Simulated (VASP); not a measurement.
# In27P26S (a cell with a defect) in VASP: relaxation of the atoms with PBE

Aim: the relaxation of the atoms of In27P26S (a cell with a defect) with PBE.

Program: VASP 6.6.1. These are calculated values, not measurements. Logs are shortened: lines on timing, memory, paths and dates and some standing lists are left out, and cuts for length are marked.

## Step 1: The cell of the first run

The cell holds a defect, 54 atoms: a = 12.433 Å, b = 12.433 Å, c = 12.433 Å, α = 60.00°, β = 60.00°, γ = 60.00°.

## Step 2: Relaxation of the atoms, PBE, collinear spin

The input, INCAR:

```
ALGO = Normal
EDIFF = 1E-7
EDIFFG = -0.05
ENCUT = 450
GGA = PE
GGA_COMPAT = False
IBRION = 2
ISIF = 2
ISMEAR = 0
ISPIN = 2
LASPH = True
LCHARG = False
LORBIT = 11
LREAL = Auto
LWAVE = False
MAGMOM = 0.5 0.5 0 0.5 0 0 0 0 0 0.5 0 0 0 0 0 0 0 0 0 0 0 0 0 0 0 0 0 0.5 0 0 0 0 0 0 0 0 0 0 0 0 0 0 0 0 0 0 0 0 0 0 0 0 0 0
NCORE = 2
NELM = 200
NELMIN = 4
NSW = 45
PREC = Accurate
SIGMA = 0.05
```

The input, KPOINTS:

```
k-points
0
Gamma
  1 1 1
```

The input, POSCAR:

```
In27P26S
1.0
    0.0000000000      8.7915000000      8.7915000000
    8.7915000000      0.0000000000      8.7915000000
    8.7915000000      8.7915000000      0.0000000000
In S P
27 1 26
Direct
   -0.0007820305     -0.0012472622     -0.0019666627
   -0.0021536031     -0.0009286233      0.3331335901
    0.0000000000      0.0000000000      0.6666670000
    0.0017666650      0.3302648361     -0.0038590006
    0.0000000000      0.3333330000      0.3333330000
    0.0000000000      0.3333330000      0.6666670000
    0.0000000000      0.6666670000      0.0000000000
    0.0000000000      0.6666670000      0.3333330000
    0.0000000000      0.6666670000      0.6666670000
    0.3372453445     -0.0016851448     -0.0007272376
    0.3333330000      0.0000000000      0.3333330000
    0.3333330000      0.0000000000      0.6666670000
    0.3333330000      0.3333330000      0.0000000000
    0.3333330000      0.3333330000      0.3333330000
    0.3333330000      0.3333330000      0.6666670000
    0.3333330000      0.6666670000      0.0000000000
    0.3333330000      0.6666670000      0.3333330000
    0.3333330000      0.6666670000      0.6666670000
    0.6666670000      0.0000000000      0.0000000000
    0.6666670000      0.0000000000      0.3333330000
    0.6666670000      0.0000000000      0.6666670000
    0.6666670000      0.3333330000      0.0000000000
    0.6666670000      0.3333330000      0.3333330000
    0.6666670000      0.3333330000      0.6666670000
    0.6666670000      0.6666670000      0.0000000000
    0.6666670000      0.6666670000      0.3333330000
    0.6666670000      0.6666670000      0.6666670000
    0.0862521205      0.0866932160      0.0851346745
    0.0833330000      0.0833330000      0.4166670000
    0.0833330000      0.0833330000      0.7500000000
    0.0833330000      0.4166670000      0.0833330000
    0.0833330000      0.4166670000      0.4166670000
    0.0833330000      0.4166670000      0.7500000000
    0.0833330000      0.7500000000      0.0833330000
    0.0833330000      0.7500000000      0.4166670000
    0.0833330000      0.7500000000      0.7500000000
    0.4166670000      0.0833330000      0.0833330000
    0.4166670000      0.0833330000      0.4166670000
    0.4166670000      0.0833330000      0.7500000000
    0.4166670000      0.4166670000      0.0833330000
    0.4166670000      0.4166670000      0.4166670000
    0.4166670000      0.4166670000      0.7500000000
    0.4166670000      0.7500000000      0.0833330000
    0.4166670000      0.7500000000      0.4166670000
    0.4166670000      0.7500000000      0.7500000000
    0.7500000000      0.0833330000      0.0833330000
    0.7500000000      0.0833330000      0.4166670000
    0.7500000000      0.0833330000      0.7500000000
    0.7500000000      0.4166670000      0.0833330000
    0.7500000000      0.4166670000      0.4166670000
    0.7500000000      0.4166670000      0.7500000000
    0.7500000000      0.7500000000      0.0833330000
    0.7500000000      0.7500000000      0.4166670000
    0.7500000000      0.7500000000      0.7500000000
```

Potentials or basis: VASP PAW PBE potentials, release 64 (In_d, S, P).

Started as:

```sh
> cat potpaw_PBE.64/In_d/POTCAR potpaw_PBE.64/S/POTCAR potpaw_PBE.64/P/POTCAR > POTCAR
> mpirun -np 8 vasp_gam > vasp.out
```

OUTCAR:

```text
EDIFF = 1E-7
   EDIFFG = -0.05
   ENCUT = 450
   GGA = PE
   IBRION = 2
   ISIF = 2
   ISMEAR = 0
   ISPIN = 2
   LASPH = True
   LORBIT = 11
   LREAL = Auto
   NELM = 200
   NELMIN = 4
   NSW = 45
   PREC = Accurate

 ion  position               nearest neighbor table
   1  0.999  0.999  0.998-  30 2.52  34 2.53  46 2.53  28 2.66
   2  0.998  0.999  0.333-  47 2.52  28 2.52  35 2.53  29 2.57
   3  0.000  0.000  0.667-  30 2.54  29 2.54  36 2.54  48 2.54
   4  0.002  0.330  0.996-  28 2.48  33 2.50  49 2.56  31 2.59
   5  0.000  0.333  0.333-  29 2.54  31 2.54  50 2.54  32 2.54
   6  0.000  0.333  0.667-  30 2.54  32 2.54  33 2.54  51 2.54
[... 46 lines left out ...]
  53  0.750  0.750  0.417-   8 2.54  20 2.54  26 2.54  27 2.54
  54  0.750  0.750  0.750-  27 2.54  21 2.54  25 2.54   9 2.54

  LATTYP: Found a face centered cubic cell.
 ALAT       =    17.5830000000

  Lattice vectors:

 A1 = (   0.0000000000,   8.7915000000,   8.7915000000)
 A2 = (   8.7915000000,   0.0000000000,   8.7915000000)
 A3 = (   8.7915000000,   8.7915000000,   0.0000000000)

Analysis of symmetry for initial positions (statically):
=====================================================================
 Subroutine PRICEL returns:
 Original cell was already a primitive cell.

 Routine SETGRP: Setting up the symmetry group for a
 face centered cubic supercell.

 Subroutine GETGRP returns: Found  1 space group operations
 (whereof  1 operations were pure point group operations)
 out of a pool of 48 trial point group operations.

The static configuration has the point symmetry C_1 .

Analysis of symmetry for dynamics (positions and initial velocities):
=====================================================================
 Subroutine PRICEL returns:
 Original cell was already a primitive cell.

 Routine SETGRP: Setting up the symmetry group for a
 face centered cubic supercell.

 Subroutine GETGRP returns: Found  1 space group operations
 (whereof  1 operations were pure point group operations)
 out of a pool of 48 trial point group operations.

The dynamic configuration has the point symmetry C_1 .

Analysis of structural, dynamic, and magnetic symmetry:
=====================================================================
 Subroutine PRICEL returns:
 Original cell was already a primitive cell.

 Routine SETGRP: Setting up the symmetry group for a
 face centered cubic supercell.

 Subroutine GETGRP returns: Found  1 space group operations
 (whereof  1 operations were pure point group operations)
 out of a pool of 48 trial point group operations.

The overall configuration has the point symmetry C_1 .

 Subroutine INISYM returns: Found  1 space group operations
 (whereof  1 operations are pure point group operations),
 and found     1 'primitive' translations

----------------------------------------------------------------------------------------

                                     Primitive cell

  volume of cell :    1358.9984

  direct lattice vectors                    reciprocal lattice vectors
     0.000000000  8.791500000  8.791500000    -0.056873116  0.056873116  0.056873116
     8.791500000  0.000000000  8.791500000     0.056873116 -0.056873116  0.056873116
     8.791500000  8.791500000  0.000000000     0.056873116  0.056873116 -0.056873116

  length of vectors
    12.433058534 12.433058534 12.433058534     0.098507127  0.098507127  0.098507127

  position of ions in fractional coordinates (direct lattice)
     0.999217970  0.998752738  0.998033337
     0.997846397  0.999071377  0.333133590
     0.000000000  0.000000000  0.666667000
     0.001766665  0.330264836  0.996140999
     0.000000000  0.333333000  0.333333000
     0.000000000  0.333333000  0.666667000
[... 46 lines left out ...]
     0.750000000  0.750000000  0.416667000
     0.750000000  0.750000000  0.750000000

  ion indices of the primitive-cell ions
   primitive index   ion index
                 1           1
                 2           2
[... 90 lines left out ...]
 SYSTEM =  unknown system
   PREC   = accura    normal or accurate (medium, high low for compatibility)
   ISTART =      0    job   : 0-new  1-cont  2-samecut
   ICHARG =      2    charge: 1-file 2-atom 10-const
   ISPIN  =      2    spin polarized calculation?
   LNONCOLLINEAR =      F non collinear calculations
   LSORBIT =      F    spin-orbit coupling
   LASPH  =      T    aspherical Exc in radial PAW
   ENCUT  =  450.0 eV  33.07 Ry    5.75 a.u.  21.51 21.51 21.51*2*pi/ulx,y,z
   NELM   =    200;   NELMIN=  4; NELMDL= -5     # of ELM steps
   EDIFF  = 0.1E-06   stopping-criterion for ELM
   LREAL  =      T    real-space projection
   EDIFFG = -.5E-01   stopping-criterion for IOM
   NSW    =     45    number of steps for IOM
   IBRION =      2    ionic relax: 0-MD 1-quasi-New 2-CG
   NFREE  =      1    steps in history (QN), initial steepest desc. (CG)
   ISIF   =      2    stress and relaxation
   ISYM   =      2    0-nonsym 1-usesym 2-fastsym
   POTIM  = 0.5000    time-step for ionic-motion
   TEBEG  =    0.0;   TEEND  =   0.0 temperature during run
   PSTRESS=    0.0 pullay stress
   NELECT =     487.0000    total number of electrons
   NUPDOWN=      -1.0000    fix difference up-down
   EMIN   =  10.00;   EMAX   =-10.00  energy-range for DOS
   EFERMI =   0.00;   METHOD = LEGACY
   ISMEAR =     0;   SIGMA  =   0.05  broadening in eV -4-tet -1-fermi 0-gaus
   EFERMI_NEDOS =   21; number of points for ismear=-14 and -15
   IALGO  =     38    algorithm
   IMIX   =      4    mixing-type and parameters
     AMIX     =   0.40;   BMIX     =  1.00
     AMIX_MAG =   1.60;   BMIX_MAG =  1.00
  volume/ion in A,a.u.               =      25.17       169.83
  Fermi-wavevector in a.u.,A,eV,Ry     =   1.162817  2.197406 18.397039  1.352144
  Thomas-Fermi vector in A             =   2.299374
   LORBIT       =     11    0 simple, 1 ext, 2 COOP (PROOUT), +10 PAW based schemes
   GGA     = PE    functional components
   LHFCALC =     F    Hartree Fock is set to
   AEXX    =    0.0000 exact exchange contribution
   IVDW    =     0    specifies the selected vdW correction
   LEPSILON=     F    determine dielectric tensor
   LRPA    =     F    only Hartree local field effects (RPA)
 conjugate gradient relaxation of ions
 spin polarized calculation
 Gauss-broadening in eV      SIGMA  =   0.05
  energy-cutoff  :      450.00
  volume of cell :     1359.00
 maximum number of plane-waves:     14802
 NGX is ok and might be reduce to    80
   NGX = 43   NGY = 43   NGZ = 43

--------------------------------------- Ionic step        1  -------------------------------------------

 number of electron     487.0000206 magnetization       0.0010369

 Free energy of the ion-electron system (eV)
  ---------------------------------------------------
  ext. energy  EPLUGINS =         0.00000000
  ---------------------------------------------------
  free energy    TOTEN  =      -214.90271650 eV

  energy without entropy =     -214.87450703  energy(sigma->0) =     -214.88861176

------------------------ aborting loop because EDIFF is reached ----------------------------------------

  FORCE on cell =-STRESS in cart. coord.  units (eV):
  Direction    XX          YY          ZZ          XY          YZ          ZX
  --------------------------------------------------------------------------------------
  -------------------------------------------------------------------------------------
  Total       40.9446429     41.1052242     41.0999839     -0.6497995     -1.2492754     -0.5976028
  in kB       48.2712708     48.4605866     48.4544086     -0.7660746     -1.4728206     -0.7045377
  external PRESSURE =      48.3954220 kB  Pullay stress =       0.0000000 kB
[... 521 lines left out ...]
--------------------------------------- Ionic step        7  -------------------------------------------

 number of electron     487.0000155 magnetization      -0.0000005

 Free energy of the ion-electron system (eV)
  ---------------------------------------------------
  ext. energy  EPLUGINS =         0.00000000
  ---------------------------------------------------
  free energy    TOTEN  =      -215.07490451 eV

  energy without entropy =     -215.04669503  energy(sigma->0) =     -215.06079977

 E-fermi :   5.8579     XC(G=0):  -9.2280

 val. band max:        5.8579292626   @ k =   0.0000   0.0000   0.0000
 cond. band min:       5.8579292842   @ k =   0.0000   0.0000   0.0000
 fundamental gap:      0.0000000215
 Fermi energy:         5.8579292734

 spin component 1

 k-point     1 :       0.0000    0.0000    0.0000
  band No.  band energies     occupation
      1      -9.5066      1.00000
      2      -9.2356      1.00000
      3      -9.2352      1.00000
      4      -9.2242      1.00000
      5      -9.2231      1.00000
      6      -9.2231      1.00000
[... 247 lines left out ...]
    254       7.2845      0.00000
    255       7.2860      0.00000
 Fermi energy:         5.8579292734

 spin component 2

 k-point     1 :       0.0000    0.0000    0.0000
  band No.  band energies     occupation
      1      -9.5066      1.00000
      2      -9.2356      1.00000
      3      -9.2352      1.00000
      4      -9.2242      1.00000
      5      -9.2231      1.00000
      6      -9.2231      1.00000
[... 247 lines left out ...]
    254       7.2845      0.00000
    255       7.2860      0.00000
 [bands above 255 left out]

------------------------ aborting loop because EDIFF is reached ----------------------------------------

  FORCE on cell =-STRESS in cart. coord.  units (eV):
  Direction    XX          YY          ZZ          XY          YZ          ZX
  --------------------------------------------------------------------------------------
  -------------------------------------------------------------------------------------
  Total       41.2175529     41.2326732     41.2420329     -0.0109009      0.0087440     -0.0197291
  in kB       48.5930153     48.6108413     48.6218759     -0.0128515      0.0103087     -0.0232594
  external PRESSURE =      48.6085775 kB  Pullay stress =       0.0000000 kB
[... 69 lines left out ...]
  FREE ENERGIE OF THE ION-ELECTRON SYSTEM (eV)
  ---------------------------------------------------
  free  energy   TOTEN  =      -215.0749045126 eV

  energy  without entropy=     -215.0466950334  energy(sigma->0) =     -215.06079977

 reached required accuracy - stopping structural energy minimisation

 total charge

# of ion       s       p       d       tot
------------------------------------------
    1        0.820   0.731   9.906  11.456
    2        0.821   0.731   9.905  11.457
    3        0.809   0.775   9.903  11.488
    4        0.821   0.731   9.905  11.457
    5        0.804   0.784   9.905  11.493
    6        0.804   0.783   9.905  11.492
[... 46 lines left out ...]
   53        1.006   1.547   0.000   2.553
   54        1.008   1.543   0.000   2.551
--------------------------------------------------
tot         49.394  63.410 267.428 380.232

 magnetization (x)

# of ion       s       p       d       tot
------------------------------------------
    1        0.000   0.000   0.000   0.000
    2        0.000  -0.000   0.000   0.000
    3        0.000   0.000   0.000   0.000
    4       -0.000   0.000  -0.000  -0.000
    5        0.000   0.000  -0.000   0.000
    6        0.000   0.000   0.000   0.000
[... 46 lines left out ...]
   53        0.000   0.000   0.000   0.000
   54       -0.000  -0.000   0.000  -0.000
--------------------------------------------------
tot          0.000  -0.000  -0.000   0.000
```

Run time: 33 min. Hardware: 8 MPI ranks of Intel Xeon Platinum 8175M at 2.50GHz (Skylake/Cascade Lake), shared host; peak memory 0.49 GiB.

What came out:

```yaml
Free_energy: -215.0749 eV
Energy_gained_by_relaxing: 3.2 meV/atom
Ionic_steps: 7
Pressure_after_relaxing: 4.9 GPa
Largest_force_after_relaxing: 0.034 eV/Å
Band_gap_on_the_k_mesh: 0.71 eV
Net_moment: 0.00 μB per cell
Valence_electrons_inside_the_program's_atomic_spheres: In 11.46, 11.49 (each value once); S 3.74; P 2.55
```

Forces in eV/Å, atoms in the order of the input:
```
In  -0.023 -0.015 -0.017
In   0.000  0.004  0.009
In   0.004  0.004 -0.009
In   0.014  0.008 -0.002
In   0.016  0.002 -0.002
In  -0.003 -0.014  0.009
In   0.001 -0.013  0.005
In  -0.003 -0.001 -0.023
In   0.005  0.005 -0.007
In   0.012 -0.017 -0.011
In  -0.008  0.026  0.000
In  -0.019  0.001 -0.003
In  -0.008  0.002  0.027
In  -0.003 -0.004  0.000
In   0.003 -0.006  0.014
In  -0.022  0.001  0.002
In   0.000  0.021  0.004
In   0.005 -0.005 -0.005
In  -0.005 -0.001 -0.003
In   0.003  0.001 -0.021
In  -0.006  0.008  0.003
In   0.003 -0.034 -0.001
In   0.026  0.009  0.004
In  -0.006  0.003 -0.005
In  -0.001  0.000  0.011
In  -0.006 -0.005  0.003
In   0.008  0.005  0.006
S    0.020 -0.012  0.000
P    0.002  0.008  0.005
P    0.005  0.006  0.013
P    0.003  0.009  0.012
P    0.001  0.002  0.002
P   -0.011  0.008 -0.012
P    0.003  0.014  0.006
P   -0.015 -0.006  0.005
P    0.002 -0.005 -0.004
P   -0.004 -0.003 -0.006
P    0.001 -0.001  0.002
P    0.006 -0.008 -0.008
P    0.001  0.004  0.001
P   -0.004 -0.003  0.001
P    0.001  0.001  0.015
P    0.007 -0.008 -0.009
P    0.000  0.012  0.000
P   -0.008  0.000  0.001
P    0.010  0.007  0.001
P   -0.012 -0.008  0.001
P   -0.003  0.005 -0.003
P   -0.009  0.003 -0.009
P    0.012 -0.002 -0.003
P    0.001 -0.011 -0.001
P   -0.001 -0.005  0.005
P    0.001  0.001 -0.010
P    0.002  0.005  0.007
```

The path:
| step | energy change (eV) | largest force (eV/Å) | pressure (GPa) |
| --- | --- | --- | --- |
| 1 | 0.0000 | 1.2542 | 4.84 |
| 2 | -0.1302 | 0.4760 | 4.83 |
| 3 | -0.1511 | 0.1946 | 4.85 |
| 4 | -0.1647 | 0.1103 | 4.85 |
| 5 | -0.1695 | 0.0784 | 4.85 |
| 6 | -0.1696 | 0.0768 | 4.85 |
| 7 | -0.1722 | 0.0342 | 4.86 |

Final structure:
```
In S P
1.0
     0.00000    8.79150    8.79150
     8.79150    0.00000    8.79150
     8.79150    8.79150    0.00000
In S P
27 1 26
Direct
  0.99789 0.99759 0.99751
  0.99681 0.99708 0.34159
  0.99986 0.99986 0.66671
  0.99781 0.34103 0.99619
  0.99940 0.33371 0.33345
  0.99902 0.33393 0.66588
  0.99989 0.66656 0.99993
  0.99920 0.66619 0.33387
  0.99975 0.66711 0.66676
  0.34322 0.99664 0.99698
  0.33354 0.99925 0.33407
  0.33397 0.99915 0.66622
  0.33350 0.33404 0.99933
  0.33333 0.33334 0.33336
  0.33435 0.33390 0.66606
  0.33387 0.66624 0.99919
  0.33392 0.66626 0.33403
  0.33350 0.66659 0.66659
  0.66726 0.99978 0.99981
  0.66614 0.99915 0.33381
  0.66692 0.99981 0.66685
  0.66625 0.33385 0.99930
  0.66643 0.33406 0.33364
  0.66661 0.33352 0.66658
  0.66715 0.66650 0.99987
  0.66663 0.66657 0.33350
  0.66661 0.66659 0.66659
  0.08491 0.08257 0.08316
  0.08370 0.08389 0.41589
  0.08400 0.08399 0.74926
  0.08371 0.41572 0.08362
  0.08348 0.41650 0.41621
  0.08431 0.41636 0.74824
  0.08392 0.74935 0.08393
  0.08396 0.74911 0.41611
  0.08360 0.74993 0.74999
  0.41649 0.08413 0.08415
  0.41643 0.08350 0.41659
  0.41634 0.08398 0.74902
  0.41648 0.41658 0.08350
  0.41679 0.41664 0.41644
  0.41680 0.41680 0.74995
  0.41655 0.74869 0.08407
  0.41680 0.74990 0.41681
  0.41684 0.74980 0.74982
  0.74974 0.08399 0.08390
  0.74886 0.08416 0.41608
  0.74996 0.08361 0.74989
  0.74972 0.41578 0.08376
  0.75000 0.41676 0.41673
  0.74973 0.41682 0.74991
  0.75001 0.74982 0.08360
  0.74984 0.74982 0.41681
  0.74986 0.74990 0.74996
```

Levels at points of the mesh, in eV from the valence-band top:
Spin up:
```tsv
k point	band 241	band 242	band 243	band 244	band 245	band 246	band 247	band 248
(0.00, 0.00, 0.00)	-0.59	-0.59	-0.59	0.00	0.71	1.03	1.03	1.03
```
Spin down:
```tsv
k point	band 242	band 243	band 244	band 245	band 246	band 247
(0.00, 0.00, 0.00)	-0.59	-0.59	0.00	0.71	1.03	1.03
```

Caveat: the k points lie up to 0.62 Å⁻¹ apart; spin-orbit coupling is left out, which moves the levels of the heavy elements; the relaxation stopped at a loose force limit of 0.05 eV/Å, so its end isn't a converged minimum.

The gap in the log of VASP goes by the Fermi energy; the results here count the filled bands.